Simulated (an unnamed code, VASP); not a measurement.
**One calculation of Ti2Cl, two programs**

```xyz
6
Lattice="3.1075 0.0000 0.0000 -1.5537 2.6911 0.0000 0.0000 0.0000 14.3631" Properties=species:S:1:pos:R:3 pbc="T T T"
Ti    0.0000    0.0000   10.9863
Ti    0.0000    0.0000    3.3769
Ti    0.0000    1.7941    1.1792
Ti    1.5537    0.8970   13.1839
Cl    0.0000    1.7941    9.3235
Cl    1.5537    0.8970    5.0396
```

Alike in both runs: functional PBE; k mesh 12 × 12 × 4; occupations gaussian, width 0.1 eV; no spin polarisation.

The unnamed code relaxed the structure, and its values are those at the end. VASP's run is a single point on that final structure, the one shown.

|  | VASP | unnamed code |
| --- | --- | --- |
| version | VASP 6.6.1 | unnamed code |
| potentials or method | VASP PAW PBE potentials, release 64 (Ti_sv, Cl) | scalar-relativistic, plane waves, PAW |
| plane-wave cutoff (eV) | 520 | 420 |
| valence electrons in the cell | 62 | 62 |

```csv
,VASP,unnamed code,unnamed code less VASP
gap on the k mesh at the Fermi level (eV),none,none,-
pressure (GPa),-0.1,0.0,+0.08
rms of the force components (eV/Å),0.010,0.001,-0.0087
```

A gap of «none» marks a metal or a gap that the smearing closes.

Time and hardware:

|  | unnamed code | VASP |
| --- | --- | --- |
| wall time | 295 s | not given |
| run on | 1 thread | 1 core |
| processor | Intel Xeon at 2.5 GHz (Skylake/Cascade Lake) | Intel Xeon 8259CL |
| launch command | `dft run input.yaml --threads 1 --pin off --max-ram 2560MiB --backend cpu --events-out ev --progress --plain --runs-dir out` | `mpirun -np 1 vasp_std > vasp.out` |

Each run was timed once on a shared host, so it is rough. The unnamed code's time covers its whole relaxation, of 8 steps. The unnamed code was a development build. These times show the scale of the cost.
